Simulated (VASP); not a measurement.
# K2S (Fm-3m) in VASP: notebook

The runs below take K2S through elastic constants, with PBEsol.

All numbers are computed with VASP 6.6.1; they aren't measurements. Logs are shortened: lines on timing, memory, paths and dates and some standing lists are left out, and cuts for length are marked.

## 1. The cell of the first run

Symmetry: Fm-3m, No. 225, cubic system. Conventional cell: a = 6.533 Å, b = 6.533 Å, c = 6.533 Å, α = 90.00°, β = 90.00°, γ = 90.00°. Within 3.7 Å of K (site symmetry -43m) lie 4 S at 2.83 Å and 6 K at 3.27 Å. Within 3.7 Å of S (site symmetry m-3m) lie 8 K at 2.83 Å.

## 2. Elastic constants, PBEsol

The input, INCAR:

```
ALGO = Normal
EDIFF = 1E-8
ENCUT = 500
GGA = PS
GGA_COMPAT = F
IBRION = 6
ISIF = 3
ISMEAR = 0
LASPH = T
LCHARG = F
LREAL = F
LWAVE = F
NELM = 120
NFREE = 2
NSW = 1
POTIM = 0.015
PREC = Accurate
SIGMA = 0.01
```

The input, KPOINTS:

```
k-points
0
Gamma
  6 6 6
```

The input, POSCAR:

```
K2S
1.0
    0.0000000000      3.2665056891      3.2665056891
    3.2665056891      0.0000000000      3.2665056891
    3.2665056891      3.2665056891      0.0000000000
K S
2 1
Direct
    0.2500000000      0.2500000000      0.2500000000
    0.7500000000      0.7500000000      0.7500000000
    0.0000000000      0.0000000000      0.0000000000
```

Potentials or basis: VASP PAW PBE potentials, release 64 (K_sv, S).

Launch:

```bash
$ cat potpaw_PBE.64/K_sv/POTCAR potpaw_PBE.64/S/POTCAR > POTCAR
$ mpirun -np 1 vasp_std > vasp.out
```

OUTCAR:

```text
EDIFF = 1E-8
   ENCUT = 500
   GGA = PS
   IBRION = 6
   ISIF = 3
   ISMEAR = 0
   LASPH = T
   LREAL = F
   NELM = 120
   NFREE = 2
   NSW = 1
   POTIM = 0.015
   PREC = Accurate

 ion  position               nearest neighbor table
   1  0.250  0.250  0.250-   3 2.83   3 2.83   3 2.83   3 2.83   2 3.27   2 3.27   2 3.27   2 3.27
                             2 3.27   2 3.27
   2  0.750  0.750  0.750-   3 2.83   3 2.83   3 2.83   3 2.83   1 3.27   1 3.27   1 3.27   1 3.27
                             1 3.27   1 3.27
   3  0.000  0.000  0.000-   2 2.83   2 2.83   2 2.83   1 2.83   1 2.83   1 2.83   2 2.83   1 2.83

  LATTYP: Found a face centered cubic cell.
 ALAT       =     6.5330113782

  Lattice vectors:

 A1 = (   0.0000000000,   3.2665056891,   3.2665056891)
 A2 = (   3.2665056891,   0.0000000000,   3.2665056891)
 A3 = (   3.2665056891,   3.2665056891,   0.0000000000)

Analysis of symmetry for initial positions (statically):
=====================================================================
 Subroutine PRICEL returns:
 Original cell was already a primitive cell.

 Routine SETGRP: Setting up the symmetry group for a
 face centered cubic supercell.

 Subroutine GETGRP returns: Found 48 space group operations
 (whereof 48 operations were pure point group operations)
 out of a pool of 48 trial point group operations.

The static configuration has the point symmetry O_h .

Analysis of symmetry for dynamics (positions and initial velocities):
=====================================================================
 Subroutine PRICEL returns:
 Original cell was already a primitive cell.

 Routine SETGRP: Setting up the symmetry group for a
 face centered cubic supercell.

 Subroutine GETGRP returns: Found 48 space group operations
 (whereof 48 operations were pure point group operations)
 out of a pool of 48 trial point group operations.

The dynamic configuration has the point symmetry O_h .

 Subroutine INISYM returns: Found 48 space group operations
 (whereof 48 operations are pure point group operations),
 and found     1 'primitive' translations

----------------------------------------------------------------------------------------

                                     Primitive cell

  volume of cell :      69.7076

  direct lattice vectors                    reciprocal lattice vectors
     0.000000000  3.266505689  3.266505689    -0.153068768  0.153068768  0.153068768
     3.266505689  0.000000000  3.266505689     0.153068768 -0.153068768  0.153068768
     3.266505689  3.266505689  0.000000000     0.153068768  0.153068768 -0.153068768

  length of vectors
     4.619536647  4.619536647  4.619536647     0.265122882  0.265122882  0.265122882

  position of ions in fractional coordinates (direct lattice)
     0.250000000  0.250000000  0.250000000
     0.750000000  0.750000000  0.750000000
     0.000000000  0.000000000  0.000000000

  ion indices of the primitive-cell ions
   primitive index   ion index
                 1           1
                 2           2
                 3           3

----------------------------------------------------------------------------------------

 KPOINTS: k-points

Automatic generation of k-mesh.
 Grid dimensions read from file:
 generate k-points for:    6    6    6

 Generating k-lattice:

  Cartesian coordinates                     Fractional coordinates (reciprocal lattice)
    -0.025511461  0.025511461  0.025511461     0.166666667  0.000000000  0.000000000
     0.025511461 -0.025511461  0.025511461     0.000000000  0.166666667  0.000000000
     0.025511461  0.025511461 -0.025511461     0.000000000  0.000000000  0.166666667

  Length of vectors
     0.044187147  0.044187147  0.044187147

  Shift w.r.t. Gamma in fractional coordinates (k-lattice)
     0.000000000  0.000000000  0.000000000

 Subroutine IBZKPT returns following result:
 ===========================================

 Found     16 irreducible k-points:

 Following reciprocal coordinates:
            Coordinates               Weight
[... 48 lines left out ...]
   EFERMI =   0.00;   METHOD = LEGACY
   ISMEAR =     0;   SIGMA  =   0.01  broadening in eV -4-tet -1-fermi 0-gaus
   EFERMI_NEDOS =   21; number of points for ismear=-14 and -15
   IALGO  =     38    algorithm
   IMIX   =      4    mixing-type and parameters
     AMIX     =   0.40;   BMIX     =  1.00
     AMIX_MAG =   1.60;   BMIX_MAG =  1.00
  volume/ion in A,a.u.               =      23.24       156.80
  Fermi-wavevector in a.u.,A,eV,Ry     =   1.147410  2.168290 17.912735  1.316549
  Thomas-Fermi vector in A             =   2.284090
   LORBIT       =      0    0 simple, 1 ext, 2 COOP (PROOUT), +10 PAW based schemes
   GGA     = PS    functional components
   LHFCALC =     F    Hartree Fock is set to
   AEXX    =    0.0000 exact exchange contribution
   IVDW    =     0    specifies the selected vdW correction
   LEPSILON=     F    determine dielectric tensor
   LRPA    =     F    only Hartree local field effects (RPA)
 finite differences with symmetry
 non-spin polarized calculation
 Gauss-broadening in eV      SIGMA  =   0.01
  energy-cutoff  :      500.00
  volume of cell :       69.71
 maximum number of plane-waves:      1807
 NGX is ok and might be reduce to    36
   NGX = 17   NGY = 17   NGZ = 17

--------------------------------------- Ionic step        1  -------------------------------------------

 number of electron      24.0000002 magnetization

 Free energy of the ion-electron system (eV)
  ---------------------------------------------------
  ext. energy  EPLUGINS =         0.00000000
  ---------------------------------------------------
  free energy    TOTEN  =        -8.83793078 eV

  energy without entropy =       -8.83793078  energy(sigma->0) =       -8.83793078

------------------------ aborting loop because EDIFF is reached ----------------------------------------

  FORCE on cell =-STRESS in cart. coord.  units (eV):
  Direction    XX          YY          ZZ          XY          YZ          ZX
  --------------------------------------------------------------------------------------
  -------------------------------------------------------------------------------------
  Total        6.6450714      6.6450714      6.6450714      0.0000000      0.0000000      0.0000000
  in kB      152.7319800    152.7319800    152.7319800      0.0000000      0.0000000      0.0000000
  external PRESSURE =     152.7319800 kB  Pullay stress =       0.0000000 kB
[... 92 lines left out ...]
  FREE ENERGIE OF THE ION-ELECTRON SYSTEM (eV)
  ---------------------------------------------------
  free  energy   TOTEN  =        -8.7341679030 eV

  energy  without entropy=       -8.7341679030  energy(sigma->0) =       -8.73416790

[... ionic steps 4 to 14 ...]

--------------------------------------- Ionic step       15  -------------------------------------------

 number of electron      24.0000001 magnetization

------------------------ aborting loop because EDIFF is reached ----------------------------------------
[... 69 lines left out ...]
--------------------------------------- Ionic step       17  -------------------------------------------

 number of electron      24.0000002 magnetization

 Free energy of the ion-electron system (eV)
  ---------------------------------------------------
  ext. energy  EPLUGINS =         0.00000000
  ---------------------------------------------------
  free energy    TOTEN  =        -8.83708463 eV

  energy without entropy =       -8.83708463  energy(sigma->0) =       -8.83708463

 E-fermi :   1.3599     XC(G=0):  -9.0551

 val. band max:        1.3087380724   @ k =   0.0000   0.5000   0.5000
 cond. band min:       4.4921047792   @ k =   0.0000   0.0000   0.0000
 fundamental gap:      3.1833667068
 Fermi energy:         1.3599260274

 k-point     1 :       0.0000    0.0000    0.0000
  band No.  band energies     occupation
      1     -27.4062      2.00000
      2     -27.0561      2.00000
      3     -11.2182      2.00000
      4     -11.2182      2.00000
      5     -11.2181      2.00000
      6     -10.5796      2.00000
[... 433 lines left out ...]
      3     -11.9341      2.00000
      4     -11.3589      2.00000
      5     -11.2463      2.00000
      6     -10.7221      2.00000
[... 8 lines left out ...]
     15       8.0279      0.00000
     16       8.5663      0.00000

 [... further k-points ...]

------------------------ aborting loop because EDIFF is reached ----------------------------------------

  FORCE on cell =-STRESS in cart. coord.  units (eV):
  Direction    XX          YY          ZZ          XY          YZ          ZX
  --------------------------------------------------------------------------------------
  -------------------------------------------------------------------------------------
  Total        6.6446286      6.6481901      6.6481901     -0.0000000     -0.0000000      0.0000000
  in kB      152.7218031    152.8036601    152.8036601     -0.0000000     -0.0000000      0.0000000
  external PRESSURE =     152.7763744 kB  Pullay stress =       0.0000000 kB
[... 18 lines left out ...]
  FREE ENERGIE OF THE ION-ELECTRON SYSTEM (eV)
  ---------------------------------------------------
  free  energy   TOTEN  =        -8.8370846350 eV

  energy  without entropy=       -8.8370846350  energy(sigma->0) =       -8.83708463

 INTERNAL STRAIN TENSORS FROM STRAINED CELLS
 ============================================

 INTERNAL STRAIN TENSOR FOR ION    1 for displacements in x,y,z  (eV/Angst):
          X           Y           Z          XY          YZ          ZX
  --------------------------------------------------------------------------------
  x    -0.00000    -0.00000    -0.00000    -0.00000    -7.62632     0.00000
  y     0.00000    -0.00000     0.00000    -0.00000    -0.00000    -7.62683
  z     0.00000     0.00000    -0.00000    -7.62600    -0.00000     0.00000

 INTERNAL STRAIN TENSORS FROM DISPLACED ATOMS
 ============================================

 INTERNAL STRAIN TENSOR FOR ION    1 for displacements in x,y,z  (eV/Angst):
          X           Y           Z          XY          YZ          ZX
  --------------------------------------------------------------------------------
  x     0.00000    -0.00000    -0.00000     0.00000    -7.62775     0.00000
  y    -0.00000     0.00000    -0.00000     0.00000     0.00000    -7.62775
  z    -0.00000    -0.00000     0.00000    -7.62775     0.00000     0.00000

 INTERNAL STRAIN TENSOR FOR ION    3 for displacements in x,y,z  (eV/Angst):
          X           Y           Z          XY          YZ          ZX
  --------------------------------------------------------------------------------
  x     0.00000     0.00000     0.00000     0.00000     0.00000     0.00000
  y     0.00000     0.00000     0.00000     0.00000     0.00000     0.00000
  z     0.00000     0.00000     0.00000     0.00000     0.00000     0.00000

 Eigenvectors and eigenvalues of the dynamical matrix
 ----------------------------------------------------

   1 f  =    8.993035 THz    56.504907 2PiTHz  299.975365 cm-1    37.192188 meV
             X         Y         Z           dx          dy          dz
      1.633253  1.633253  1.633253     0.000000   -0.381354    0.000000
      4.899759  4.899759  4.899759     0.000000   -0.381354    0.000000
      0.000000  0.000000  0.000000    -0.000000    0.842104    0.000000
[... 43 lines left out ...]
   9 f/i=    0.000446 THz     0.002801 2PiTHz    0.014870 cm-1     0.001844 meV
             X         Y         Z           dx          dy          dz
      1.633253  1.633253  1.633253     0.157261   -0.542222    0.189298
      4.899759  4.899759  4.899759     0.157261   -0.542222    0.189298
      0.000000  0.000000  0.000000     0.142434   -0.491100    0.171450

--------------------------------------------------------------------------------------------------------

 ELASTIC MODULI CONTR FROM IONIC RELAXATION (kBar)
 Direction    XX          YY          ZZ          XY          YZ          ZX
 --------------------------------------------------------------------------------
 XX          -0.0000     -0.0000     -0.0000     -0.0000      0.0000     -0.0000
 YY          -0.0000     -0.0000     -0.0000     -0.0000     -0.0000      0.0000
 ZZ          -0.0000     -0.0000     -0.0000      0.0000     -0.0000     -0.0000
 XY          -0.0000     -0.0000      0.0000   -476.4051      0.0000      0.0000
 YZ           0.0000     -0.0000     -0.0000      0.0000   -476.4051      0.0000
 ZX          -0.0000      0.0000     -0.0000      0.0000      0.0000   -476.4051
 --------------------------------------------------------------------------------

 TOTAL ELASTIC MODULI (kBar)
 Direction    XX          YY          ZZ          XY          YZ          ZX
 --------------------------------------------------------------------------------
 XX         676.5976    583.2383    583.2383     -0.0000      0.0000     -0.0000
 YY         583.2383    676.5976    583.2383     -0.0000     -0.0000     -0.0000
 ZZ         583.2383    583.2383    676.5976      0.0000     -0.0000     -0.0000
 XY          -0.0000     -0.0000      0.0000    -22.6117      0.0000      0.0000
 YZ           0.0000     -0.0000     -0.0000      0.0000    -22.6117      0.0000
 ZX          -0.0000     -0.0000     -0.0000      0.0000      0.0000    -22.6117
 --------------------------------------------------------------------------------
```

It took 7.7 min on 1 thread of Intel Xeon 6975P-C (Granite Rapids), shared host; peak memory 0.29 GiB.

What came out:

```yaml
Elastic_constants_C11_C12_C44: 83, 74, -2 GPa
Voigt_bulk_modulus: 77 GPa
Highest_phonon_frequency_at_Γ_LO-TO_splitting_left_out: 300 cm⁻¹
```

Phonon frequencies in cm⁻¹ (negative: imaginary):
| q point | frequencies |
| --- | --- |
| (0.000, 0.000, 0.000) | 0 0 0 198 198 198 300 300 300 |

Elastic tensor in Voigt notation (GPa, in the Cartesian axes of the cell as first typed):
```
83 74 74  0  0  0
74 83 74  0  0  0
74 74 83  0  0  0
 0  0  0 -2  0  0
 0  0  0  0 -2  0
 0  0  0  0  0 -2
```

Clamped-ion elastic tensor (GPa):
```
83 74 74  0  0  0
74 83 74  0  0  0
74 74 83  0  0  0
 0  0  0 45  0  0
 0  0  0  0 45  0
 0  0  0  0  0 45
```

Note on the elastic constants: the cell is under a pressure of 15.3 GPa, the mean of the first three numbers on the first "in kB" line of OUTCAR. VASP's IBRION = 6 tables leave the pressure out of the nine constants of the upper-left block (C11, C12, …, C33). This is a convention, and it matters only for a stressed cell: the moduli and the test of stability need the slopes of stress against strain, which include it. So 15.3 GPa was added to those nine, and the others, such as C44, are unchanged. That makes C11 83 GPa in place of 68, and the Voigt bulk modulus 77 GPa in place of 61. The table in the OUTCAR excerpt is as VASP printed it.

Caveat: the cell is under stress, which shifts elastic constants; the elastic tensor has a negative eigenvalue, so either the cell is unstable as it stands or the mesh is too thin; the PAW data sets were made with another functional, which shifts forces and pressure a little.

(Part 1 of 2 ends here.)
